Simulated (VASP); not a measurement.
# ReO3F in VASP: single point with PBE

Aim: the single point of ReO3F with PBE.

Program: VASP 6.6.1. These are calculated values, not measurements. Logs are shortened: lines on timing, memory, paths and dates and some standing lists are left out, and cuts for length are marked.

## Step 1: The cell of the first run

The cell holds a molecule in a box, 5 atoms: a = 11.090 Å, b = 11.090 Å, c = 11.090 Å, α = 90.00°, β = 90.00°, γ = 90.00°.

## Step 2: Single point, PBE

INCAR

```
ALGO = Normal
EDIFF = 1E-6
ENCUT = 1010
GGA = PE
GGA_COMPAT = False
ISIF = 2
ISMEAR = 0
LASPH = True
LCHARG = False
LREAL = False
LWAVE = False
NBANDS = 28
NELM = 120
NELMDL = -8
PREC = Accurate
SIGMA = 0.01
```

KPOINTS

```
k-points
0
Gamma
  1 1 1
```

POSCAR

```
ReO3F
1.0
   11.0900000000      0.0000000000      0.0000000000
    0.0000000000     11.0900000000      0.0000000000
    0.0000000000      0.0000000000     11.0900000000
Re O F
1 3 1
Direct
    0.5029738500      0.4967421100      0.5029738500
    0.5939450000      0.5826041500      0.5939450000
    0.4171118100      0.4057709600      0.5939450000
    0.5939450000      0.4057709600      0.4171118100
    0.4057709600      0.5939450000      0.4057709600
```

Potentials or basis: VASP PAW PBE potentials, release 64 (Re_sv_GW, O_h, F_h).

Started as:

```
$ cat potpaw_PBE.64/Re_sv_GW/POTCAR potpaw_PBE.64/O_h/POTCAR potpaw_PBE.64/F_h/POTCAR > POTCAR
$ mpirun -np 1 vasp_gam > vasp.out
```

OUTCAR:

```text
EDIFF = 1E-6
   ENCUT = 1010
   GGA = PE
   ISIF = 2
   ISMEAR = 0
   LASPH = True
   LREAL = False
   NELM = 120
   NELMDL = -8
   PREC = Accurate

 ion  position               nearest neighbor table
   1  0.503  0.497  0.503-   3 1.72   4 1.72   2 1.72   5 1.87
   2  0.594  0.583  0.594-   1 1.72
   3  0.417  0.406  0.594-   1 1.72
   4  0.594  0.406  0.417-   1 1.72
   5  0.406  0.594  0.406-   1 1.87

  LATTYP: Found a simple cubic cell.
 ALAT       =    11.0900000000

  Lattice vectors:

 A1 = (  11.0900000000,   0.0000000000,   0.0000000000)
 A2 = (   0.0000000000,  11.0900000000,   0.0000000000)
 A3 = (   0.0000000000,   0.0000000000,  11.0900000000)

Analysis of symmetry for initial positions (statically):
=====================================================================
 Subroutine PRICEL returns:
 Original cell was already a primitive cell.

 Routine SETGRP: Setting up the symmetry group for a
 simple cubic supercell.

 Subroutine GETGRP returns: Found  6 space group operations
 (whereof  2 operations were pure point group operations)
 out of a pool of 48 trial point group operations.

The static configuration has the point symmetry C_1h.
 The point group associated with its full space group is C_3v.

Analysis of symmetry for dynamics (positions and initial velocities):
=====================================================================
 Subroutine PRICEL returns:
 Original cell was already a primitive cell.

 Routine SETGRP: Setting up the symmetry group for a
 simple cubic supercell.

 Subroutine GETGRP returns: Found  6 space group operations
 (whereof  2 operations were pure point group operations)
 out of a pool of 48 trial point group operations.

The dynamic configuration has the point symmetry C_1h.
 The point group associated with its full space group is C_3v.

 Subroutine INISYM returns: Found  6 space group operations
 (whereof  2 operations are pure point group operations),
 and found     1 'primitive' translations

----------------------------------------------------------------------------------------

                                     Primitive cell

  volume of cell :    1363.9380

  direct lattice vectors                    reciprocal lattice vectors
    11.090000000  0.000000000  0.000000000     0.090171326  0.000000000  0.000000000
     0.000000000 11.090000000  0.000000000     0.000000000  0.090171326  0.000000000
     0.000000000  0.000000000 11.090000000     0.000000000  0.000000000  0.090171326

  length of vectors
    11.090000000 11.090000000 11.090000000     0.090171326  0.090171326  0.090171326

  position of ions in fractional coordinates (direct lattice)
     0.502973850  0.496742110  0.502973850
     0.593945000  0.582604150  0.593945000
     0.417111810  0.405770960  0.593945000
     0.593945000  0.405770960  0.417111810
     0.405770960  0.593945000  0.405770960

  ion indices of the primitive-cell ions
   primitive index   ion index
                 1           1
                 2           2
                 3           3
                 4           4
                 5           5

----------------------------------------------------------------------------------------

 KPOINTS: k-points

Automatic generation of k-mesh.
 Grid dimensions read from file:
 generate k-points for:    1    1    1

 Generating k-lattice:

  Cartesian coordinates                     Fractional coordinates (reciprocal lattice)
     0.090171326  0.000000000  0.000000000     1.000000000  0.000000000  0.000000000
     0.000000000  0.090171326  0.000000000     0.000000000  1.000000000  0.000000000
     0.000000000  0.000000000  0.090171326     0.000000000  0.000000000  1.000000000

  Length of vectors
     0.090171326  0.090171326  0.090171326

  Shift w.r.t. Gamma in fractional coordinates (k-lattice)
     0.000000000  0.000000000  0.000000000

 Subroutine IBZKPT returns following result:
 ===========================================

 Found      1 irreducible k-points:

 Following reciprocal coordinates:
            Coordinates               Weight
  0.000000  0.000000  0.000000      1.000000
   k-points           NKPTS =      1   k-points in BZ     NKDIM =      1   number of bands    NBANDS=     28
   number of dos      NEDOS =    301   number of ions     NIONS =      5
   total plane-waves  NPLWV = ******
   dimension x,y,z NGX =   120 NGY =  120 NGZ =  120
   dimension x,y,z NGXF=   240 NGYF=  240 NGZF=  240
   ions per type =               1   3   1
   NGX,Y,Z   is equivalent  to a cutoff of  17.99, 17.99, 17.99 a.u.
   NGXF,Y,Z  is equivalent  to a cutoff of  35.98, 35.98, 35.98 a.u.
 SYSTEM =  unknown system
   PREC   = accura    normal or accurate (medium, high low for compatibility)
   ISTART =      0    job   : 0-new  1-cont  2-samecut
   ICHARG =      2    charge: 1-file 2-atom 10-const
   ISPIN  =      1    spin polarized calculation?
   LNONCOLLINEAR =      F non collinear calculations
   LSORBIT =      F    spin-orbit coupling
   LASPH  =      T    aspherical Exc in radial PAW
   ENCUT  = 1010.0 eV  74.23 Ry    8.62 a.u.  28.74 28.74 28.74*2*pi/ulx,y,z
   NELM   =    120;   NELMIN=  2; NELMDL= -8     # of ELM steps
   EDIFF  = 0.1E-05   stopping-criterion for ELM
   LREAL  =      F    real-space projection
   EDIFFG = 0.1E-04   stopping-criterion for IOM
   NSW    =      0    number of steps for IOM
   IBRION =     -1    ionic relax: 0-MD 1-quasi-New 2-CG
   NFREE  =      0    steps in history (QN), initial steepest desc. (CG)
   ISIF   =      2    stress and relaxation
   ISYM   =      2    0-nonsym 1-usesym 2-fastsym
   POTIM  = 0.5000    time-step for ionic-motion
   TEBEG  =    0.0;   TEEND  =   0.0 temperature during run
   PSTRESS=    0.0 pullay stress
   NELECT =      40.0000    total number of electrons
   NUPDOWN=      -1.0000    fix difference up-down
   EMIN   =  10.00;   EMAX   =-10.00  energy-range for DOS
   EFERMI =   0.00;   METHOD = LEGACY
   ISMEAR =     0;   SIGMA  =   0.01  broadening in eV -4-tet -1-fermi 0-gaus
   EFERMI_NEDOS =   21; number of points for ismear=-14 and -15
   IALGO  =     38    algorithm
   IMIX   =      4    mixing-type and parameters
     AMIX     =   0.40;   BMIX     =  1.00
     AMIX_MAG =   1.60;   BMIX_MAG =  1.00
  volume/ion in A,a.u.               =     272.79      1840.86
  Fermi-wavevector in a.u.,A,eV,Ry     =   0.504851  0.954030  3.467780  0.254875
  Thomas-Fermi vector in A             =   1.515080
   LORBIT       =      0    0 simple, 1 ext, 2 COOP (PROOUT), +10 PAW based schemes
   GGA     = PE    functional components
   LHFCALC =     F    Hartree Fock is set to
   AEXX    =    0.0000 exact exchange contribution
   IVDW    =     0    specifies the selected vdW correction
   LEPSILON=     F    determine dielectric tensor
   LRPA    =     F    only Hartree local field effects (RPA)
 non-spin polarized calculation
 Gauss-broadening in eV      SIGMA  =   0.01
  energy-cutoff  :     1010.00
  volume of cell :     1363.94
 maximum number of plane-waves:     49781
 NGX is ok and might be reduce to   120
   NGX = 57   NGY = 57   NGZ = 57

 number of electron      39.9999996 magnetization

 Free energy of the ion-electron system (eV)
  ---------------------------------------------------
  ext. energy  EPLUGINS =         0.00000000
  ---------------------------------------------------
  free energy    TOTEN  =       -39.41187875 eV

  energy without entropy =      -39.41187875  energy(sigma->0) =      -39.41187875

 E-fermi :  -7.9421     XC(G=0):  -0.9557

 val. band max:       -8.0727704128   @ k =   0.0000   0.0000   0.0000
 cond. band min:      -3.7869009525   @ k =   0.0000   0.0000   0.0000
 fundamental gap:      4.2858694602
 Fermi energy:        -7.9420954972

 k-point     1 :       0.0000    0.0000    0.0000
  band No.  band energies     occupation
      1     -88.4227      2.00000
      2     -50.3995      2.00000
      3     -50.3969      2.00000
      4     -50.3969      2.00000
      5     -30.1672      2.00000
      6     -24.3641      2.00000
[... 20 lines left out ...]
     27       0.6544      0.00000
     28       0.9423      0.00000

------------------------ aborting loop because EDIFF is reached ----------------------------------------

  FORCE on cell =-STRESS in cart. coord.  units (eV):
  Direction    XX          YY          ZZ          XY          YZ          ZX
  --------------------------------------------------------------------------------------
  -------------------------------------------------------------------------------------
  Total       -0.8737260     -0.8737260     -0.8737260      0.0984331      0.0984331     -0.0984331
  in kB       -1.0263399     -1.0263399     -1.0263399      0.1156264      0.1156264     -0.1156264
  external PRESSURE =      -1.0263399 kB  Pullay stress =       0.0000000 kB

 VOLUME and BASIS-vectors are now :
 -----------------------------------------------------------------------------
  energy-cutoff  :     1010.00
  volume of cell :     1363.94
      direct lattice vectors                 reciprocal lattice vectors
    11.090000000  0.000000000  0.000000000     0.090171326  0.000000000  0.000000000
     0.000000000 11.090000000  0.000000000     0.000000000  0.090171326  0.000000000
     0.000000000  0.000000000 11.090000000     0.000000000  0.000000000  0.090171326

 POSITION                                       TOTAL-FORCE (eV/Angst)
 -----------------------------------------------------------------------------------
      5.57798      5.50887      5.57798         0.144642     -0.144642      0.144642
      6.58685      6.46108      6.58685        -0.242873     -0.135870     -0.242873
      4.62577      4.50000      6.58685         0.135870      0.242873     -0.242873
      6.58685      4.50000      4.62577        -0.242873      0.242873      0.135870
      4.50000      6.58685      4.50000         0.205235     -0.205235      0.205235
 -----------------------------------------------------------------------------------
    total drift:                               -0.000938      0.000968     -0.000938

  FREE ENERGIE OF THE ION-ELECTRON SYSTEM (eV)
  ---------------------------------------------------
  free  energy   TOTEN  =       -39.4118787473 eV

  energy  without entropy=      -39.4118787473  energy(sigma->0) =      -39.41187875
```

It took 11 min on 1 thread of Intel Xeon Platinum 8259CL at 2.50GHz (Skylake/Cascade Lake), shared host; peak memory 2.5 GiB.

What came out:

| Item | Value |
| --- | --- |
| Free energy | -39.4119 eV |
| Largest force | 0.369 eV/Å |
| Gap between the frontier levels | 4.29 eV |

Forces on the atoms (eV/Å):
```
Re   0.145 -0.145  0.145
O   -0.243 -0.136 -0.243
O    0.136  0.243 -0.243
O   -0.243  0.243  0.136
F    0.205 -0.205  0.205
```

Levels at points of the mesh, in eV from the valence-band top:
| k point | band 16 | band 17 | band 18 | band 19 | band 20 | band 21 | band 22 | band 23 | band 24 | band 25 |
| --- | --- | --- | --- | --- | --- | --- | --- | --- | --- | --- |
| (0.00, 0.00, 0.00) | -2.06 | -1.19 | -0.39 | -0.39 | 0.00 | 4.29 | 4.29 | 5.29 | 6.53 | 6.53 |

Caveat: spin-orbit coupling is left out, which moves the levels of the heavy elements.
